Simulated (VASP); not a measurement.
# MnNiB3 (P6/mmm) in VASP: notebook

MnNiB3 is run at these levels: PBE; tasks: single point, relaxation of cell and atoms.

Everything below comes from runs of VASP 6.6.1. Logs are shortened: lines on timing, memory, paths and dates and some standing lists are left out, and cuts for length are marked.

**1. The cell of the first run**

Symmetry: P6/mmm, No. 191, hexagonal system. The conventional cell has a = 3.494 Å, b = 3.494 Å, c = 5.086 Å, α = 90.00°, β = 90.00°, γ = 120.00°. Mn (site symmetry 6/mmm) has 2 Ni at 2.54 Å and 12 B at 3.09 Å and 6 Mn at 3.49 Å within 3.5 Å. Ni (site symmetry 6/mmm) has 6 B at 1.75 Å within 2.3 Å. B (site symmetry mmm) has 4 B at 1.75 Å and 2 Ni at 1.75 Å within 2.3 Å.

The cell was generated, and may not be a known phase.

**2. Single point, PBE, collinear spin, ferromagnetic start**

Contents of INCAR:

```
  PREC = Accurate
  ENCUT = 520
  EDIFF = 1E-7
  ISMEAR = 0
  SIGMA = 0.1
  LREAL = F
  LASPH = T
  NELM = 150
  ALGO = Normal
  ISIF = 2
  LWAVE = F
  LCHARG = T
  ISPIN = 2
  MAGMOM = 4 2 0 0 0
  LORBIT = 11
  LMAXMIX = 4
  GGA = PE
  LELF = T
  LVHAR = T
  NBANDS = 28
```

Contents of KPOINTS:

```
regular mesh
0
Gamma
  6 6 4
```

Contents of POSCAR:

```
MnNiB3
1.0
    3.4943946100      0.0000000000      0.0000000000
   -1.7471973100      3.0262345000      0.0000000000
    0.0000000000      0.0000000000      5.0858670500
Mn Ni B
1 1 3
Direct
    0.0000000000      0.0000000000      0.0000000000
    0.0000000000      0.0000000000      0.5000000000
    0.5000000000      0.0000000000      0.5000000000
    0.0000000000      0.5000000000      0.5000000000
    0.5000000000      0.5000000000      0.5000000000
```

Potentials or basis: VASP PAW PBE potentials, release 64 (Mn_pv, Ni, B).

Run with:

```bash
$ cat potpaw_PBE.64/Mn_pv/POTCAR potpaw_PBE.64/Ni/POTCAR potpaw_PBE.64/B/POTCAR > POTCAR
$ mpirun -np 1 vasp_std > vasp.out
```

OUTCAR:

```text
PREC = Accurate
   ENCUT = 520
   EDIFF = 1E-7
   ISMEAR = 0
   LREAL = F
   LASPH = T
   NELM = 150
   ISIF = 2
   ISPIN = 2
   LORBIT = 11
   GGA = PE

 ion  position               nearest neighbor table
   1  0.000  0.000  0.000-   2 2.54   2 2.54
   2  0.000  0.000  0.500-   5 1.75   5 1.75   4 1.75   4 1.75   3 1.75   3 1.75   1 2.54   1 2.54

   3  0.500  0.000  0.500-   4 1.75   4 1.75   5 1.75   5 1.75   2 1.75   2 1.75
   4  0.000  0.500  0.500-   3 1.75   3 1.75   2 1.75   2 1.75   5 1.75   5 1.75
   5  0.500  0.500  0.500-   2 1.75   2 1.75   3 1.75   3 1.75   4 1.75   4 1.75

  LATTYP: Found a hexagonal cell.
 ALAT       =     3.4943946100
 C/A-ratio  =     1.4554358101

  Lattice vectors:

 A1 = (   3.4943946100,   0.0000000000,   0.0000000000)
 A2 = (  -1.7471973100,   3.0262345000,   0.0000000000)
 A3 = (   0.0000000000,   0.0000000000,   5.0858670500)

Analysis of symmetry for initial positions (statically):
=====================================================================
 Subroutine PRICEL returns:
 Original cell was already a primitive cell.

 Routine SETGRP: Setting up the symmetry group for a
 hexagonal supercell.

 Subroutine GETGRP returns: Found 24 space group operations
 (whereof 24 operations were pure point group operations)
 out of a pool of 24 trial point group operations.

The static configuration has the point symmetry D_6h.

Analysis of symmetry for dynamics (positions and initial velocities):
=====================================================================
 Subroutine PRICEL returns:
 Original cell was already a primitive cell.

 Routine SETGRP: Setting up the symmetry group for a
 hexagonal supercell.

 Subroutine GETGRP returns: Found 24 space group operations
 (whereof 24 operations were pure point group operations)
 out of a pool of 24 trial point group operations.

The dynamic configuration has the point symmetry D_6h.

Analysis of structural, dynamic, and magnetic symmetry:
=====================================================================
 Subroutine PRICEL returns:
 Original cell was already a primitive cell.

 Routine SETGRP: Setting up the symmetry group for a
 hexagonal supercell.

 Subroutine GETGRP returns: Found 24 space group operations
 (whereof 24 operations were pure point group operations)
 out of a pool of 24 trial point group operations.

The overall configuration has the point symmetry D_6h.

 Subroutine INISYM returns: Found 24 space group operations
 (whereof 24 operations are pure point group operations),
 and found     1 'primitive' translations

----------------------------------------------------------------------------------------

                                     Primitive cell

  volume of cell :      53.7823

  direct lattice vectors                    reciprocal lattice vectors
     3.494394610  0.000000000  0.000000000     0.286172603  0.165221830  0.000000000
    -1.747197310  3.026234500  0.000000000     0.000000000  0.330443659  0.000000000
     0.000000000  0.000000000  5.085867050     0.000000000  0.000000000  0.196623307

  length of vectors
     3.494394610  3.494394610  5.085867050     0.330443659  0.330443659  0.196623307

  position of ions in fractional coordinates (direct lattice)
     0.000000000  0.000000000  0.000000000
     0.000000000  0.000000000  0.500000000
     0.500000000  0.000000000  0.500000000
     1.000000000  0.500000000  0.500000000
     0.500000000  0.500000000  0.500000000

  ion indices of the primitive-cell ions
   primitive index   ion index
                 1           1
                 2           2
                 3           3
                 4           4
                 5           5

----------------------------------------------------------------------------------------

 KPOINTS: regular mesh

Automatic generation of k-mesh.
 Grid dimensions read from file:
 generate k-points for:    6    6    4

 Generating k-lattice:

  Cartesian coordinates                     Fractional coordinates (reciprocal lattice)
[... 58 lines left out ...]
      6      -2.8581      1.00000
[... 20 lines left out ...]
     27      16.4003      0.00000
     28      16.8130      0.00000
 Fermi energy:         6.6430104019

 spin component 2

 k-point     1 :       0.0000    0.0000    0.0000
  band No.  band energies     occupation
      1     -39.3783      1.00000
      2     -39.3615      1.00000
      3     -39.3615      1.00000
      4      -8.0527      1.00000
      5      -0.7807      1.00000
      6       0.2078      1.00000
[... 20 lines left out ...]
     27      19.6271      0.00000
     28      19.6378      0.00000

 k-point     2 :       0.1667    0.0000    0.0000
  band No.  band energies     occupation
      1     -39.3779      1.00000
      2     -39.3650      1.00000
      3     -39.3624      1.00000
      4      -7.6960      1.00000
      5      -2.2484      1.00000
      6       0.2198      1.00000
[... 20 lines left out ...]
     27      18.3922      0.00000
     28      19.0952      0.00000

 k-point     3 :       0.3333    0.0000    0.0000
  band No.  band energies     occupation
      1     -39.3771      1.00000
      2     -39.3720      1.00000
      3     -39.3642      1.00000
      4      -6.6700      1.00000
      5      -3.7110      1.00000
      6      -0.7624      1.00000
[... 523 lines left out ...]
      3     -39.3669      1.00000
      4      -5.7045      1.00000
      5      -4.3567      1.00000
      6      -1.9039      1.00000
[... 20 lines left out ...]
     27      17.3360      0.00000
     28      18.0609      0.00000

 k-point    21 :       0.3333    0.3333    0.5000
  band No.  band energies     occupation
      1     -39.3773      1.00000
      2     -39.3715      1.00000
      3     -39.3714      1.00000
      4      -4.7529      1.00000
      5      -4.7529      1.00000
      6      -2.8896      1.00000
[... 20 lines left out ...]
     27      16.7372      0.00000
     28      16.9708      0.00000

------------------------ aborting loop because EDIFF is reached ----------------------------------------

  FORCE on cell =-STRESS in cart. coord.  units (eV):
  Direction    XX          YY          ZZ          XY          YZ          ZX
  --------------------------------------------------------------------------------------
  -------------------------------------------------------------------------------------
  Total       23.6019235     23.6019235     -2.2848722     -0.0000000      0.0000000      0.0000000
  in kB      703.1021937    703.1021922    -68.0664302     -0.0000012      0.0000000      0.0000000
  external PRESSURE =     446.0459852 kB  Pullay stress =       0.0000000 kB

 VOLUME and BASIS-vectors are now :
 -----------------------------------------------------------------------------
  energy-cutoff  :      520.00
  volume of cell :       53.78
      direct lattice vectors                 reciprocal lattice vectors
     3.494394610  0.000000000  0.000000000     0.286172603  0.165221830  0.000000000
    -1.747197310  3.026234500  0.000000000     0.000000000  0.330443659  0.000000000
     0.000000000  0.000000000  5.085867050     0.000000000  0.000000000  0.196623307

 POSITION                                       TOTAL-FORCE (eV/Angst)
 -----------------------------------------------------------------------------------
      0.00000      0.00000      0.00000         0.000000      0.000000      0.000000
      0.00000      0.00000      2.54293         0.000000      0.000000      0.000000
      1.74720      0.00000      2.54293        -0.000000      0.000000      0.000000
     -0.87360      1.51312      2.54293         0.000000      0.000000      0.000000
      0.87360      1.51312      2.54293         0.000000      0.000000      0.000000
 -----------------------------------------------------------------------------------
    total drift:                               -0.000000     -0.000000      0.000000

  FREE ENERGIE OF THE ION-ELECTRON SYSTEM (eV)
  ---------------------------------------------------
  free  energy   TOTEN  =       -30.0409096844 eV

  energy  without entropy=      -30.0255598036  energy(sigma->0) =      -30.03323474

 total charge

# of ion       s       p       d       tot
------------------------------------------
    1        0.251   6.103   4.973  11.326
    2        0.834   1.520   8.760  11.114
    3        0.748   1.402   0.000   2.150
    4        0.748   1.402   0.000   2.150
    5        0.748   1.402   0.000   2.150
--------------------------------------------------
tot          3.329  11.830  13.733  28.892

 magnetization (x)

# of ion       s       p       d       tot
------------------------------------------
    1        0.023   0.006   3.869   3.898
    2       -0.008  -0.004  -0.120  -0.132
    3        0.000  -0.026   0.000  -0.026
    4        0.000  -0.026   0.000  -0.026
    5        0.000  -0.026   0.000  -0.026
--------------------------------------------------
tot          0.016  -0.078   3.748   3.687
```

Wall time 55 s (1 thread of AMD EPYC 9R45 (Zen 5), shared host); peak memory 0.19 GiB.

What came out:

```
Free energy                                           : -30.0409 eV
Pressure                                              : 44.6 GPa
Net moment                                            : 3.75 μB per cell
Site moments                                          : Mn +3.90; Ni -0.13; B -0.03 μB
Valence electrons inside the program's atomic spheres : Mn 11.33; Ni 11.11; B 2.15
```

Caveat: the stress differs along the axes, from -7 to 70 GPa.

**3. Single point, PBE, collinear spin, ferromagnetic start**

This run uses another cell than the first one, of 12.20 Å³/atom.

Contents of INCAR:

```
SYSTEM = MnNiB3
ALGO = Normal
EDIFF = 1E-6
ENCUT = 520
GGA = PE
ISIF = 2
ISMEAR = 0
ISPIN = 2
LASPH = .TRUE.
LCHARG = .TRUE.
LELF = .TRUE.
LMAXMIX = 4
LORBIT = 11
LREAL = .FALSE.
LVHAR = .TRUE.
LWAVE = .FALSE.
MAGMOM = 4 2 0 0 0
NBANDS = 28
NELM = 150
PREC = Accurate
SIGMA = 0.1
```

Contents of KPOINTS:

```
k-points
0
G
  6 6 4
  0 0 0
```

Edit POSCAR of step 2 so:

```diff
@@ -2,5 +2,5 @@
 1.0
-    3.4943946100      0.0000000000      0.0000000000
-   -1.7471973100      3.0262345000      0.0000000000
-    0.0000000000      0.0000000000      5.0858670500
+    3.8302055079      0.0000000032      0.0000000000
+   -1.9151027567      3.3170552700      0.0000000000
+    0.0000000000      0.0000000000      4.8008070710
 Mn Ni B
```

Potentials or basis: VASP PAW PBE potentials, release 64 (Mn_pv, Ni, B).

Run with:

```bash
$ cat potpaw_PBE.64/Mn_pv/POTCAR potpaw_PBE.64/Ni/POTCAR potpaw_PBE.64/B/POTCAR > POTCAR
$ mpirun -np 1 vasp_std > vasp.out
```

It took 47 s on 1 thread of AMD EPYC 9R45 (Zen 5), shared host; peak memory 0.19 GiB.

Results (log left out):

```yaml
Free_energy: -32.1359 eV
Pressure: -0.1 GPa
Net_moment: 4.22 μB per cell
Site_moments: Mn +4.08; Ni +0.00; B -0.01 μB
Valence_electrons_inside_the_program's_atomic_spheres: Mn 11.35; Ni 10.32; B 1.80
```

Stress tensor (GPa, compression positive):
```
-0.01  0.00  0.00
 0.00 -0.01  0.00
 0.00  0.00 -0.20
```

Levels at points of the mesh, in eV from the Fermi level:
Spin up:
| k point | band 16 | band 17 | band 18 | band 19 | band 20 | band 21 |
| --- | --- | --- | --- | --- | --- | --- |
| (0.00, 0.00, 0.00) | -2.91 | -2.09 | -2.09 | 0.46 | 3.28 | 3.28 |
| (0.50, 0.00, 0.00) | -1.76 | -1.37 | -1.35 | 0.46 | 1.24 | 3.03 |
| (0.00, 0.00, 0.50) | -3.00 | -2.11 | -2.11 | 2.31 | 3.28 | 3.28 |
| (0.50, 0.00, 0.50) | -2.25 | -1.77 | -1.49 | -0.92 | 3.46 | 3.67 |
Spin down:
| k point | band 10 | band 11 | band 12 | band 13 | band 14 | band 15 | band 16 | band 17 | band 18 | band 19 |
| --- | --- | --- | --- | --- | --- | --- | --- | --- | --- | --- |
| (0.00, 0.00, 0.00) | -3.64 | -3.64 | -3.53 | -3.53 | -1.28 | 0.68 | 0.68 | 1.42 | 1.42 | 1.85 |
| (0.50, 0.00, 0.00) | -4.10 | -3.80 | -1.58 | -1.36 | -0.32 | 0.13 | 1.23 | 1.35 | 1.58 | 1.73 |
| (0.00, 0.00, 0.50) | -3.76 | -3.47 | -3.40 | -3.40 | -0.19 | 0.57 | 0.57 | 1.53 | 1.53 | 3.16 |
| (0.50, 0.00, 0.50) | -3.67 | -3.30 | -3.06 | -1.48 | -0.89 | 0.02 | 0.93 | 1.34 | 1.50 | 1.51 |

**4. Relaxation of cell and atoms, PBE, collinear spin, ferromagnetic start**

Contents of INCAR:

```
  ALGO = Normal
  EDIFF = 1E-6
  EDIFFG = -0.04
  ENCUT = 600
  GGA = PE
  IBRION = 2
  ISIF = 3
  ISMEAR = 0
  ISPIN = 2
  LASPH = T
  LCHARG = F
  LMAXMIX = 4
  LORBIT = 11
  LREAL = F
  LWAVE = F
  MAGMOM = 4 2 0 0 0
  NELM = 150
  NSW = 90
  PREC = Accurate
  SIGMA = 0.1
```

Contents of KPOINTS:

```
k-points
0
Gamma
  6 6 4
```

Edit POSCAR of step 3 so:

```diff
@@ -2,5 +2,5 @@
 1.0
-    3.8302055079      0.0000000032      0.0000000000
-   -1.9151027567      3.3170552700      0.0000000000
-    0.0000000000      0.0000000000      4.8008070710
+    3.4943946100      0.0000000000      0.0000000000
+   -1.7471973100      3.0262345000      0.0000000000
+    0.0000000000      0.0000000000      5.0858670500
 Mn Ni B
```

Run with:

```bash
$ cat potpaw_PBE.64/Mn_pv/POTCAR potpaw_PBE.64/Ni/POTCAR potpaw_PBE.64/B/POTCAR > POTCAR
$ mpirun -np 1 vasp_std > vasp.out
```

Wall time 4 min (1 thread of AMD EPYC 9R45 (Zen 5), shared host); peak memory 0.21 GiB.

It converged, with:

```yaml
Free_energy: -32.1344 eV
Relaxed_volume: 12.17 Å³/atom
Relaxed_cell: a = 3.829 Å, b = 3.829 Å, c = 4.793 Å, α = 90.00°, β = 90.00°, γ = 120.00°
Space_group_after_relaxing_to_0.1_Å: P6/mmm (No. 191)
Energy_gained_by_relaxing: 418.0 meV/atom
Ionic_steps: 8
Pressure_after_relaxing: 0.1 GPa
Net_moment: -4.22 μB per cell
Site_moments: Mn -4.08; Ni -0.00; B +0.01 μB
Valence_electrons_inside_the_program's_atomic_spheres: Mn 11.35; Ni 10.32; B 1.80
```

Step by step:
| step | energy change (eV) | largest force (eV/Å) | pressure (GPa) | volume (Å³) |
| --- | --- | --- | --- | --- |
| 1 | 0.0000 | 0.0000 | 44.54 | 53.78 |
| 2 | 0.1493 | 0.0000 | -25.10 | 79.23 |
| 3 | -2.0039 | 0.0000 | -4.70 | 64.65 |
| 4 | -2.0099 | 0.0000 | -3.18 | 64.11 |
| 5 | -2.0102 | 0.0000 | -2.55 | 63.90 |
| 6 | -2.0701 | 0.0000 | -1.31 | 62.32 |
| 7 | -2.0890 | 0.0000 | -0.22 | 61.18 |
| 8 | -2.0899 | 0.0000 | 0.08 | 60.87 |

Final structure:
```
Mn Ni B
1.0
     3.82937    0.00000    0.00000
    -1.91469    3.31633    0.00000
     0.00000    0.00000    4.79327
Mn Ni B
1 1 3
Direct
  0.00000 0.00000 0.00000
  0.00000 0.00000 0.50000
  0.50000 0.00000 0.50000
  0.00000 0.50000 0.50000
  0.50000 0.50000 0.50000
```

Levels at points of the mesh, in eV from the Fermi level:
Spin up:
| k point | band 10 | band 11 | band 12 | band 13 | band 14 | band 15 | band 16 | band 17 | band 18 | band 19 |
| --- | --- | --- | --- | --- | --- | --- | --- | --- | --- | --- |
| (0.00, 0.00, 0.00) | -3.65 | -3.65 | -3.54 | -3.54 | -1.27 | 0.68 | 0.68 | 1.43 | 1.43 | 1.86 |
| (0.50, 0.00, 0.00) | -4.11 | -3.81 | -1.58 | -1.36 | -0.32 | 0.14 | 1.23 | 1.36 | 1.58 | 1.74 |
| (0.00, 0.00, 0.50) | -3.76 | -3.47 | -3.41 | -3.41 | -0.19 | 0.57 | 0.57 | 1.54 | 1.54 | 3.18 |
| (0.50, 0.00, 0.50) | -3.68 | -3.31 | -3.07 | -1.48 | -0.89 | 0.02 | 0.93 | 1.35 | 1.50 | 1.51 |
Spin down:
```csv
k point,band 15,band 16,band 17,band 18,band 19,band 20,band 21,band 22
"(0.00, 0.00, 0.00)",-2.91,-2.91,-2.08,-2.08,0.48,3.28,3.28,4.60
"(0.50, 0.00, 0.00)",-2.11,-1.75,-1.37,-1.35,0.46,1.25,3.06,4.86
"(0.00, 0.00, 0.50)",-3.00,-3.00,-2.10,-2.10,2.33,3.28,3.28,4.53
"(0.50, 0.00, 0.50)",-2.64,-2.24,-1.77,-1.49,-0.92,3.46,3.68,5.13
```

**5. Single point, PBE, collinear spin, ferromagnetic start**

This run uses another cell than the first one, of 12.21 Å³/atom.

Contents of INCAR:

```
  ALGO = Normal
  EDIFF = 1E-6
  ENCUT = 520
  GGA = PE
  ISIF = 2
  ISMEAR = 0
  ISPIN = 2
  LASPH = True
  LCHARG = False
  LMAXMIX = 4
  LORBIT = 11
  LREAL = False
  LWAVE = False
  MAGMOM = 4.3 0 0 0 0
  NBANDS = 28
  NELM = 150
  PREC = Accurate
  SIGMA = 0.1
```

Contents of KPOINTS:

```
k-points
0
Gamma
  12 12 8
```

Edit POSCAR of step 4 so:

```diff
@@ -2,5 +2,5 @@
 1.0
-    3.4943946100      0.0000000000      0.0000000000
-   -1.7471973100      3.0262345000      0.0000000000
-    0.0000000000      0.0000000000      5.0858670500
+    3.8244773209      0.0000000000      0.0000000000
+   -1.9122386605      3.3120945161      0.0000000000
+    0.0000000000      0.0000000000      4.8195343118
 Mn Ni B
```

Run with:

```bash
$ cat potpaw_PBE.64/Mn_pv/POTCAR potpaw_PBE.64/Ni/POTCAR potpaw_PBE.64/B/POTCAR > POTCAR
$ mpirun -np 1 vasp_std > vasp.out
```

Wall time 2.7 min (1 thread of AMD EPYC 9R45 (Zen 5), shared host); peak memory 0.35 GiB.

It converged, with:

```
Free energy                                           : -32.1289 eV
Pressure                                              : -0.1 GPa
Net moment                                            : 4.22 μB per cell
Site moments                                          : Mn +4.09; Ni -0.00; B -0.01 μB
Valence electrons inside the program's atomic spheres : Mn 11.34; Ni 10.32; B 1.80
```

Stress tensor (GPa, compression positive):
```
-0.07  0.00  0.00
 0.00 -0.07  0.00
 0.00  0.00 -0.20
```

Levels at points of the mesh, in eV from the Fermi level:
Spin up:
```
           k point  band 16  band 17  band 18  band 19  band 20  band 21
(0.00, 0.00, 0.00)    -2.93    -2.14    -2.14     0.39     3.24     3.24
(0.50, 0.00, 0.00)    -1.81    -1.43    -1.41     0.41     1.20     2.97
(0.00, 0.00, 0.50)    -3.01    -2.16    -2.16     2.20     3.24     3.24
(0.50, 0.00, 0.50)    -2.29    -1.78    -1.58    -0.95     3.45     3.62
```
Spin down:
| k point | band 12 | band 13 | band 14 | band 15 | band 16 | band 17 |
| --- | --- | --- | --- | --- | --- | --- |
| (0.00, 0.00, 0.00) | -3.58 | -3.58 | -1.31 | 0.66 | 0.66 | 1.40 |
| (0.50, 0.00, 0.00) | -1.67 | -1.42 | -0.37 | 0.11 | 1.20 | 1.34 |
| (0.00, 0.00, 0.50) | -3.46 | -3.46 | -0.21 | 0.56 | 0.56 | 1.51 |
| (0.50, 0.00, 0.50) | -3.09 | -1.57 | -0.93 | 0.01 | 0.91 | 1.34 |

**6. The runs side by side**

```tsv
task	cell	k mesh	cutoff (eV)	gap on the mesh (eV)	pressure (GPa)	moment (μB)
single point	a = 3.494, b = 3.494, c = 5.086 Å, angles 90.0, 90.0, 120.0°, 5 atoms	6 × 6 × 4	520	none	44.6	3.75
single point	a = 3.830, b = 3.830, c = 4.801 Å, angles 90.0, 90.0, 120.0°, 5 atoms	6 × 6 × 4	520	none	-0.1	4.22
relaxation of cell and atoms	relaxed from a = 3.494, b = 3.494, c = 5.086 Å, angles 90.0, 90.0, 120.0°, 5 atoms	6 × 6 × 4	600	none	0.1	4.22
single point	a = 3.824, b = 3.824, c = 4.820 Å, angles 90.0, 90.0, 120.0°, 5 atoms	12 × 12 × 8	520	none	-0.1	4.22
```

Alike in all rows: level PBE; potentials or basis VASP PAW PBE potentials, release 64 (Mn_pv, Ni, B); spin collinear, ferromagnetic start; smearing gaussian 0.1 eV.

Caveats: the stress differs along the axes, from -7 to 70 GPa (at least some runs).

Total energies depend on the potentials used, so only differences within one code and one set of settings carry meaning.
